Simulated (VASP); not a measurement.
# GaAs in VASP: settings compared

The runs below take GaAs through single point, with PBE, LDA.

Everything below comes from runs of VASP 6.6.1. Logs are shortened: lines on timing, memory, paths and dates and some standing lists are left out, and cuts for length are marked.

## 1. The cell of the first run

The cell holds a slab with vacuum, 2 atoms: a = 4.043 Å, b = 4.043 Å, c = 24.600 Å, α = 90.00°, β = 90.00°, γ = 120.00°.

## 2. Single point, PBE

INCAR reads:

```
  ALGO = Normal
  DIPOL = 0.5 0.5 0.333
  EDIFF = 1E-6
  ENCUT = 400
  GGA = PE
  GGA_COMPAT = F
  IDIPOL = 3
  ISIF = 2
  ISMEAR = -1
  LASPH = T
  LCHARG = F
  LDIPOL = T
  LREAL = F
  LWAVE = F
  NBANDS = 16
  NELM = 120
  NELMDL = -8
  PREC = Accurate
  SIGMA = 0.02
```

KPOINTS reads:

```
k-points
0
Gamma
  12 12 1
```

POSCAR reads:

```
GaAs
1.0
    4.0429588997      0.0000000000      0.0000000000
   -2.0214794499      3.5013051135      0.0000000000
    0.0000000000      0.0000000000     24.6000000000
Ga As
1 1
Direct
    0.3333333333      0.6666666667      0.3215645204
    0.6666666667      0.3333333333      0.3451021463
```

Potentials or basis: VASP PAW PBE potentials, release 64 (Ga_d, As).

Launch:

```sh
$ cat potpaw_PBE.64/Ga_d/POTCAR potpaw_PBE.64/As/POTCAR > POTCAR
$ mpirun -np 1 vasp_std > vasp.out
```

OUTCAR:

```text
EDIFF = 1E-6
   ENCUT = 400
   GGA = PE
   ISIF = 2
   ISMEAR = -1
   LASPH = T
   LREAL = F
   NELM = 120
   NELMDL = -8
   PREC = Accurate

 ion  position               nearest neighbor table
   1  0.333  0.667  0.322-   2 2.40   2 2.40   2 2.40
   2  0.667  0.333  0.345-   1 2.40   1 2.40   1 2.40

  LATTYP: Found a hexagonal cell.
 ALAT       =     4.0429588997
 C/A-ratio  =     6.0846525058

  Lattice vectors:

 A1 = (   4.0429588997,   0.0000000000,   0.0000000000)
 A2 = (  -2.0214794499,   3.5013051135,   0.0000000000)
 A3 = (   0.0000000000,   0.0000000000,  24.6000000000)

Analysis of symmetry for initial positions (statically):
=====================================================================
 Subroutine PRICEL returns:
 Original cell was already a primitive cell.

 Routine SETGRP: Setting up the symmetry group for a
 hexagonal supercell.

 Subroutine GETGRP returns: Found  6 space group operations
 (whereof  6 operations were pure point group operations)
 out of a pool of 24 trial point group operations.

The static configuration has the point symmetry C_3v.

Analysis of symmetry for dynamics (positions and initial velocities):
=====================================================================
 Subroutine PRICEL returns:
 Original cell was already a primitive cell.

 Routine SETGRP: Setting up the symmetry group for a
 hexagonal supercell.

 Subroutine GETGRP returns: Found  6 space group operations
 (whereof  6 operations were pure point group operations)
 out of a pool of 24 trial point group operations.

The dynamic configuration has the point symmetry C_3v.

 Subroutine INISYM returns: Found  6 space group operations
 (whereof  6 operations are pure point group operations),
 and found     1 'primitive' translations

----------------------------------------------------------------------------------------

                                     Primitive cell

  volume of cell :     348.2286

  direct lattice vectors                    reciprocal lattice vectors
     4.042958900  0.000000000  0.000000000     0.247343598  0.142803893  0.000000000
    -2.021479450  3.501305113  0.000000000     0.000000000  0.285607786  0.000000000
     0.000000000  0.000000000 24.600000000     0.000000000  0.000000000  0.040650407

  length of vectors
     4.042958900  4.042958900 24.600000000     0.285607786  0.285607786  0.040650407

  position of ions in fractional coordinates (direct lattice)
     0.333333333  0.666666667  0.321564520
     0.666666667  0.333333333  0.345102146

  ion indices of the primitive-cell ions
   primitive index   ion index
                 1           1
                 2           2

----------------------------------------------------------------------------------------

 KPOINTS: k-points

Automatic generation of k-mesh.
 Grid dimensions read from file:
 generate k-points for:   12   12    1

 Generating k-lattice:

  Cartesian coordinates                     Fractional coordinates (reciprocal lattice)
     0.020611966  0.011900324  0.000000000     0.083333333 -0.000000000  0.000000000
     0.000000000  0.023800649  0.000000000     0.000000000  0.083333333  0.000000000
     0.000000000  0.000000000  0.040650407     0.000000000  0.000000000  1.000000000

  Length of vectors
     0.023800649  0.023800649  0.040650407

  Shift w.r.t. Gamma in fractional coordinates (k-lattice)
     0.000000000  0.000000000  0.000000000

 Subroutine IBZKPT returns following result:
 ===========================================

 Found     19 irreducible k-points:

 Following reciprocal coordinates:
            Coordinates               Weight
  0.000000  0.000000  0.000000      1.000000
  0.083333 -0.000000  0.000000      6.000000
  0.166667 -0.000000  0.000000      6.000000
  0.250000  0.000000  0.000000      6.000000
  0.333333 -0.000000  0.000000      6.000000
  0.416667  0.000000  0.000000      6.000000
[... 11 lines left out ...]
  0.333333  0.250000  0.000000     12.000000
  0.333333  0.333333  0.000000      2.000000
   k-points           NKPTS =     19   k-points in BZ     NKDIM =     19   number of bands    NBANDS=     16
   number of dos      NEDOS =    301   number of ions     NIONS =      2
   total plane-waves  NPLWV = 125440
   dimension x,y,z NGX =    28 NGY =   28 NGZ =  160
   dimension x,y,z NGXF=    56 NGYF=   56 NGZF=  320
   ions per type =               1   1
   NGX,Y,Z   is equivalent  to a cutoff of  11.51, 11.51, 10.81 a.u.
   NGXF,Y,Z  is equivalent  to a cutoff of  23.03, 23.03, 21.63 a.u.
 SYSTEM =  unknown system
   PREC   = accura    normal or accurate (medium, high low for compatibility)
   ISTART =      0    job   : 0-new  1-cont  2-samecut
   ICHARG =      2    charge: 1-file 2-atom 10-const
   ISPIN  =      1    spin polarized calculation?
   LNONCOLLINEAR =      F non collinear calculations
   LSORBIT =      F    spin-orbit coupling
   LASPH  =      T    aspherical Exc in radial PAW
   ENCUT  =  400.0 eV  29.40 Ry    5.42 a.u.   6.59  6.59 40.12*2*pi/ulx,y,z
   NELM   =    120;   NELMIN=  2; NELMDL= -8     # of ELM steps
   EDIFF  = 0.1E-05   stopping-criterion for ELM
   LREAL  =      F    real-space projection
   EDIFFG = 0.1E-04   stopping-criterion for IOM
   NSW    =      0    number of steps for IOM
   IBRION =     -1    ionic relax: 0-MD 1-quasi-New 2-CG
   NFREE  =      0    steps in history (QN), initial steepest desc. (CG)
   ISIF   =      2    stress and relaxation
   ISYM   =      2    0-nonsym 1-usesym 2-fastsym
   POTIM  = 0.5000    time-step for ionic-motion
   TEBEG  =    0.0;   TEEND  =   0.0 temperature during run
   PSTRESS=    0.0 pullay stress
   NELECT =      18.0000    total number of electrons
   NUPDOWN=      -1.0000    fix difference up-down
   EMIN   =  10.00;   EMAX   =-10.00  energy-range for DOS
   EFERMI =   0.00;   METHOD = LEGACY
   ISMEAR =    -1;   SIGMA  =   0.02  broadening in eV -4-tet -1-fermi 0-gaus
   EFERMI_NEDOS =   21; number of points for ismear=-14 and -15
   IALGO  =     38    algorithm
   IMIX   =      4    mixing-type and parameters
     AMIX     =   0.40;   BMIX     =  1.00
     AMIX_MAG =   1.60;   BMIX_MAG =  1.00
  volume/ion in A,a.u.               =     174.11      1174.98
  Fermi-wavevector in a.u.,A,eV,Ry     =   0.609833  1.152417  5.059955  0.371896
  Thomas-Fermi vector in A             =   1.665173
   LORBIT       =      0    0 simple, 1 ext, 2 COOP (PROOUT), +10 PAW based schemes
   GGA     = PE    functional components
   LHFCALC =     F    Hartree Fock is set to
   AEXX    =    0.0000 exact exchange contribution
   IVDW    =     0    specifies the selected vdW correction
   LEPSILON=     F    determine dielectric tensor
   LRPA    =     F    only Hartree local field effects (RPA)
 non-spin polarized calculation
  energy-cutoff  :      400.00
  volume of cell :      348.23
 maximum number of plane-waves:      6393
 NGX is ok and might be reduce to    28
   NGX = 13   NGY = 13   NGZ = 81

 dipolmoment           0.000000      0.000000     -0.000000 electrons x Angstroem

 number of electron      18.0000002 magnetization

 dipolmoment           0.000000      0.000000      0.059456 electrons x Angstroem

 Free energy of the ion-electron system (eV)
  ---------------------------------------------------
  ext. energy  EPLUGINS =         0.00000000
  ---------------------------------------------------
  free energy    TOTEN  =        -7.46637277 eV

  energy without entropy =       -7.46637277  energy(sigma->0) =       -7.46637277

 E-fermi :  -3.6057     XC(G=0):  -1.8002

 val. band max:       -4.0682571730   @ k =   0.3333   0.3333   0.0000
 cond. band min:      -2.9625796113   @ k =   0.0000   0.0000   0.0000
 fundamental gap:      1.1056775616
 Fermi energy:        -3.6057372803

 k-point     1 :       0.0000    0.0000    0.0000
  band No.  band energies     occupation
      1     -18.5495      2.00000
      2     -18.4504      2.00000
      3     -18.4504      2.00000
      4     -18.3903      2.00000
      5     -18.3903      2.00000
      6     -15.1701      2.00000
[... 8 lines left out ...]
     15       1.1218      0.00000
     16       1.6113      0.00000

 k-point     2 :       0.0833   -0.0000    0.0000
  band No.  band energies     occupation
      1     -18.5472      2.00000
      2     -18.4525      2.00000
      3     -18.4499      2.00000
      4     -18.3913      2.00000
      5     -18.3885      2.00000
      6     -15.1056      2.00000
[... 8 lines left out ...]
     15       1.2104      0.00000
     16       1.6567      0.00000

 k-point     3 :       0.1667   -0.0000    0.0000
  band No.  band energies     occupation
      1     -18.5415      2.00000
      2     -18.4579      2.00000
      3     -18.4487      2.00000
      4     -18.3941      2.00000
      5     -18.3833      2.00000
      6     -14.9164      2.00000
[... 8 lines left out ...]
     15       1.7758      0.00000
     16       1.9140      0.00000

 k-point     4 :       0.2500    0.0000    0.0000
  band No.  band energies     occupation
      1     -18.5348      2.00000
      2     -18.4645      2.00000
      3     -18.4476      2.00000
      4     -18.3977      2.00000
      5     -18.3756      2.00000
      6     -14.6190      2.00000
[... 8 lines left out ...]
     15       2.3818      0.00000
     16       2.6681      0.00000
[... 229 lines left out ...]
 k-point    17 :       0.2500    0.2500    0.0000
  band No.  band energies     occupation
      1     -18.5200      2.00000
      2     -18.4756      2.00000
      3     -18.4490      2.00000
      4     -18.4021      2.00000
      5     -18.3644      2.00000
      6     -13.7969      2.00000
[... 8 lines left out ...]
     15       3.1915      0.00000
     16       3.4758      0.00000

 k-point    18 :       0.3333    0.2500    0.0000
  band No.  band energies     occupation
      1     -18.5167      2.00000
      2     -18.4775      2.00000
      3     -18.4496      2.00000
      4     -18.4026      2.00000
      5     -18.3630      2.00000
      6     -13.5834      2.00000
[... 8 lines left out ...]
     15       3.8771      0.00000
     16       4.0427      0.00000

 k-point    19 :       0.3333    0.3333    0.0000
  band No.  band energies     occupation
      1     -18.5142      2.00000
      2     -18.4789      2.00000
      3     -18.4501      2.00000
      4     -18.4024      2.00000
      5     -18.3633      2.00000
      6     -13.5018      2.00000
[... 8 lines left out ...]
     15       3.8516      0.00000
     16       3.8982      0.00000

------------------------ aborting loop because EDIFF is reached ----------------------------------------

 vacuum level on the upper side and lower side of the slab       (xc-potential included)         0.361        -0.380

  FORCE on cell =-STRESS in cart. coord.  units (eV):
  Direction    XX          YY          ZZ          XY          YZ          ZX
  --------------------------------------------------------------------------------------
  -------------------------------------------------------------------------------------
  Total        0.0223731      0.0223731     -0.0474782     -0.0000000      0.0000000      0.0000000
  in kB        0.1029372      0.1029372     -0.2184443     -0.0000000      0.0000000      0.0000000
  external PRESSURE =      -0.0041900 kB  Pullay stress =       0.0000000 kB

 VOLUME and BASIS-vectors are now :
 -----------------------------------------------------------------------------
  energy-cutoff  :      400.00
  volume of cell :      348.23
      direct lattice vectors                 reciprocal lattice vectors
     4.042958900  0.000000000  0.000000000     0.247343598  0.142803893  0.000000000
    -2.021479450  3.501305113  0.000000000     0.000000000  0.285607786  0.000000000
     0.000000000  0.000000000 24.600000000     0.000000000  0.000000000  0.040650407

 POSITION                                       TOTAL-FORCE (eV/Angst)
 -----------------------------------------------------------------------------------
     -0.00000      2.33420      7.91049        -0.000000      0.000000     -0.013571
      2.02148      1.16710      8.48951         0.000000      0.000000      0.013571
 -----------------------------------------------------------------------------------
    total drift:                                0.000005     -0.000003      0.000567

  FREE ENERGIE OF THE ION-ELECTRON SYSTEM (eV)
  ---------------------------------------------------
  free  energy   TOTEN  =        -7.4663727661 eV

  energy  without entropy=       -7.4663727661  energy(sigma->0) =       -7.46637277

 vacuum level on the upper side and lower side of the slab         1.482         0.709
```

Wall time 1.9 min (1 thread of Intel Xeon 8481C, shared host); peak memory 0.38 GiB.

What came out:

```yaml
Free_energy: -7.4664 eV
Largest_force: 0.014 eV/Å
Band_gap_on_the_k_mesh: 1.11 eV (least direct gap 1.24 eV)
```

Forces on the atoms (eV/Å):
```
Ga   0.000  0.000 -0.014
As   0.000  0.000  0.014
```

[end of part 1 of 2]
